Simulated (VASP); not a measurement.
# SiGe (P1) in VASP: further runs, part 2 of 2

VASP 6.6.1. The steps go on from the part before.

## (4) Single point, PBEsol (dynamics (nvt nose hoover) at 2600 K, volume x 1.1, from the last frame before)

Input file INCAR:

```
PREC     = Accurate       # precision mode
ENCUT    = 520            # plane-wave cutoff, eV
EDIFF    = 1E-6           # SCF threshold, eV
ISMEAR   = -1             # smearing method
SIGMA    = 0.2241         # smearing width, eV
LREAL    = Auto         
LASPH    = T              # aspherical terms in the spheres
NELM     = 100            # most SCF steps
ALGO     = Normal         # electronic algorithm
ISIF     = 2              # what is computed and relaxed
LWAVE    = F              # write WAVECAR
LCHARG   = F              # write CHGCAR
GGA      = PS             # functional
NBANDS   = 86             # bands
```

Input file KPOINTS:

```
Automatic mesh
0
Gamma
  2 2 2
  0.5 0.5 0.5
```

Input file POSCAR:

```
SiGe
1.0
    2.0152437186     -3.4905045103     -6.6590150200
    2.0152437186     -3.4905045103      6.6590150200
   -8.0609748746      0.0000000000      0.0000000000
Si Ge
8 8
Direct
    0.8828898399      0.8106031731      0.1903097554
    0.3465044697      0.2206739981      0.1602729030
    0.9224658981      0.7739739669      0.6449807700
    0.4321368903      0.3149450838      0.6922832960
    1.0180381913      0.3581886509      0.3294287032
    0.5097647428      0.8597851277      0.3163944577
    0.9695109071      0.3399470771      0.8488871488
    0.4372714589      0.8279619728      0.8145277498
    0.0850559721      0.6214665357      0.1949122867
    0.5786467629      0.0931919335      0.1406648365
    0.0673929547      0.5544031191      0.6595875455
    0.6006109053      0.0575160197      0.6752973724
    0.1986783594      0.1847407125      0.3930020780
    0.6278719896      0.6064739301      0.3219753072
    0.1621501303      0.1747309700      0.8405342563
    0.6714472366      0.7060862935      0.7751534884
```

Potentials or basis: VASP PAW PBE potentials, release 64 (Si, Ge_d).

Command:

```sh
$ cat potpaw_PBE.64/Si/POTCAR potpaw_PBE.64/Ge_d/POTCAR > POTCAR
$ mpirun -np 1 vasp_std > vasp.out
```

OUTCAR:

```text
PREC = Accurate
   ENCUT = 520
   EDIFF = 1E-6
   ISMEAR = -1
   LREAL = Auto
   LASPH = T
   NELM = 100
   ISIF = 2
   GGA = PS

 ion  position               nearest neighbor table
   1  0.883  0.811  0.190-  13 2.45  14 2.57   9 2.61  16 3.01
   2  0.347  0.221  0.160-  14 2.43  15 2.44  10 2.45  13 2.45
   3  0.922  0.774  0.645-  16 2.36  11 2.46  14 2.47  15 2.50
   4  0.432  0.315  0.692-  13 2.21  16 2.50  15 2.62  12 2.85
   5  0.018  0.358  0.329-  13 2.41   9 2.47  11 2.53  10 2.72
   6  0.510  0.860  0.316-  10 2.53  14 2.54  12 2.62   9 2.65
[... 8 lines left out ...]
  15  0.162  0.175  0.841-   7 2.39   2 2.44   3 2.50   4 2.62
  16  0.671  0.706  0.775-   3 2.36   8 2.46   4 2.50   1 3.01

  LATTYP: Found a face centered orthorhombic cell.
 ALAT       =     8.0609748745
 B/A-ratio  =     1.6521612147
 C/A-ratio  =     1.7320508076

  Lattice vectors:

 A1 = (  -6.0457311560,  -3.4905045103,   6.6590150200)
 A2 = (  -4.0304874374,  -6.9810090206,   0.0000000000)
 A3 = (   2.0152437186,  -3.4905045103,   6.6590150200)

Analysis of symmetry for initial positions (statically):
=====================================================================
 Subroutine PRICEL returns:
 Original cell was already a primitive cell.

 Routine SETGRP: Setting up the symmetry group for a
 face centered orthorhombic supercell.

 Subroutine GETGRP returns: Found  1 space group operations
 (whereof  1 operations were pure point group operations)
 out of a pool of  8 trial point group operations.

The static configuration has the point symmetry C_1 .

Analysis of symmetry for dynamics (positions and initial velocities):
=====================================================================
 Subroutine PRICEL returns:
 Original cell was already a primitive cell.

[... 136 lines left out ...]
  Fermi-wavevector in a.u.,A,eV,Ry     =   1.190210  2.249172 19.274024  1.416601
  Thomas-Fermi vector in A             =   2.326300
   LORBIT       =      0    0 simple, 1 ext, 2 COOP (PROOUT), +10 PAW based schemes
   GGA     = PS    functional components
   LHFCALC =     F    Hartree Fock is set to
   AEXX    =    0.0000 exact exchange contribution
   IVDW    =     0    specifies the selected vdW correction
   LEPSILON=     F    determine dielectric tensor
   LRPA    =     F    only Hartree local field effects (RPA)
 non-spin polarized calculation
  energy-cutoff  :      520.00
  volume of cell :      374.73
 maximum number of plane-waves:     10114
 NGX is ok and might be reduce to    60
   NGX = 29   NGY = 29   NGZ = 29

 number of electron     144.0000018 magnetization

 Free energy of the ion-electron system (eV)
  ---------------------------------------------------
  ext. energy  EPLUGINS =         0.00000000
  ---------------------------------------------------
  free energy    TOTEN  =       -81.49044840 eV

  energy without entropy =      -81.08124018  energy(sigma->0) =      -81.28584429

 E-fermi :   4.5068     XC(G=0):  -9.5160

 val. band max:        4.0937663933   @ k =  -0.2500   0.2500  -0.2500
 cond. band min:       4.8823433012   @ k =  -0.2500   0.2500   0.2500
 fundamental gap:      0.7885769079
 Fermi energy:         4.5068014331

 k-point     1 :       0.2500    0.2500    0.2500
  band No.  band energies     occupation
      1     -20.1440      2.00000
      2     -20.1406      2.00000
      3     -20.1352      2.00000
      4     -20.1305      2.00000
      5     -20.1215      2.00000
      6     -20.1166      2.00000
[... 337 lines left out ...]
     83       7.4003      0.00000
     84       7.6267      0.00000
 [bands above 84 left out]

------------------------ aborting loop because EDIFF is reached ----------------------------------------

  FORCE on cell =-STRESS in cart. coord.  units (eV):
  Direction    XX          YY          ZZ          XY          YZ          ZX
  --------------------------------------------------------------------------------------
  -------------------------------------------------------------------------------------
  Total      -15.8837914     -9.8609904    -13.1922358     -0.4408593      1.5891392      1.4649049
  in kB      -67.9123870    -42.1614323    -56.4044316     -1.8849283      6.7944882      6.2633149
  external PRESSURE =     -55.4927503 kB  Pullay stress =       0.0000000 kB

 VOLUME and BASIS-vectors are now :
 -----------------------------------------------------------------------------
  energy-cutoff  :      520.00
  volume of cell :      374.73
      direct lattice vectors                 reciprocal lattice vectors
     2.015243719 -3.490504510 -6.659015020     0.000000000 -0.143245768 -0.075086180
     2.015243719 -3.490504510  6.659015020     0.000000000 -0.143245768  0.075086180
    -8.060974875  0.000000000  0.000000000    -0.124054474 -0.071622884  0.000000000

 POSITION                                       TOTAL-FORCE (eV/Angst)
 -----------------------------------------------------------------------------------
      1.87872     -5.91115     -0.48136         0.443504      1.073772     -0.829916
     -0.14895     -1.97974     -0.83791         0.096302     -0.478996     -0.290122
     -1.78043     -5.92143     -0.98881         0.173349     -0.016233      0.304813
     -4.07493     -2.60769     -0.78038        -1.953667     -1.105406     -1.503846
     -1.89733     -1.31322      2.26507        -0.288449      0.523546      1.636062
      0.20953     -4.78042      2.33079        -0.939048      0.764845      0.628186
[... 8 lines left out ...]
     -6.09663     -1.17589      0.08378         0.768042     -0.321643     -0.680981
     -3.47243     -4.80829      0.23066        -2.129011      0.514983     -0.357215
 -----------------------------------------------------------------------------------
    total drift:                                0.003657     -0.000741     -0.002056

  FREE ENERGIE OF THE ION-ELECTRON SYSTEM (eV)
  ---------------------------------------------------
  free  energy   TOTEN  =       -81.4904484045 eV

  energy  without entropy=      -81.0812401794  energy(sigma->0) =      -81.28584429
```

OSZICAR:

```text
N       E                     dE             d eps       ncg     rms          rms(c)
DAV:   1     0.185040940223E+04    0.18504E+04   -0.61683E+04   886   0.348E+03
DAV:   2     0.305153580737E+03   -0.15453E+04   -0.14852E+04   688   0.108E+03
DAV:   3    -0.435586088219E+02   -0.34871E+03   -0.33130E+03   738   0.253E+02
DAV:   4    -0.811508929284E+02   -0.37592E+02   -0.36669E+02   832   0.891E+01
DAV:   5    -0.825409647242E+02   -0.13901E+01   -0.13783E+01   792   0.188E+01    0.100E+01
DAV:   6    -0.818092679099E+02    0.73170E+00   -0.92110E-01   816   0.561E+00    0.564E+00
DAV:   7    -0.814834466866E+02    0.32582E+00   -0.78362E-01   800   0.439E+00    0.568E-01
DAV:   8    -0.814889049986E+02   -0.54583E-02   -0.12227E-01   800   0.321E+00    0.416E-01
DAV:   9    -0.814899951326E+02   -0.10901E-02   -0.12362E-02   888   0.597E-01    0.234E-01
DAV:  10    -0.814903323935E+02   -0.33726E-03   -0.10509E-03   792   0.301E-01    0.708E-02
DAV:  11    -0.814904386456E+02   -0.10625E-03   -0.25734E-04   912   0.185E-01    0.195E-02
DAV:  12    -0.814904434730E+02   -0.48274E-05   -0.54296E-05   832   0.585E-02    0.119E-02
DAV:  13    -0.814904482014E+02   -0.47284E-05   -0.12188E-05   712   0.232E-02    0.255E-03
DAV:  14    -0.814904484045E+02   -0.20314E-06   -0.14214E-06   552   0.110E-02
   1 F= -.81490448E+02 E0= -.81285844E+02  d E =-.409208E+00
```

Run time: 2.6 min. Hardware: 1 thread of Intel Xeon Platinum 8488C (Sapphire Rapids), shared host; peak memory 0.49 GiB.

Results:

| Item | Value |
| --- | --- |
| Free energy | -81.4904 eV |
| Pressure | -5.5 GPa |
| Largest force | 2.702 eV/Å |
| Band gap on the k mesh | 0.79 eV, indirect (least direct gap 0.80 eV) |

Forces on the atoms (eV/Å):
```
Si   0.444  1.074 -0.830
Si   0.096 -0.479 -0.290
Si   0.173 -0.016  0.305
Si  -1.954 -1.105 -1.504
Si  -0.288  0.524  1.636
Si  -0.939  0.765  0.628
Si  -0.350 -1.153  0.919
Si   0.181 -1.137 -0.430
Ge   0.831 -0.440 -0.752
Ge  -0.664 -0.465 -1.197
Ge   0.029  1.056 -0.099
Ge   1.151  0.677  1.500
Ge   1.857  1.747  0.476
Ge   0.794 -1.239  0.676
Ge   0.768 -0.322 -0.681
Ge  -2.129  0.515 -0.357
```

Caveat: the PAW data sets were made with another functional, which shifts forces and pressure a little. A k mesh can miss the band edges.
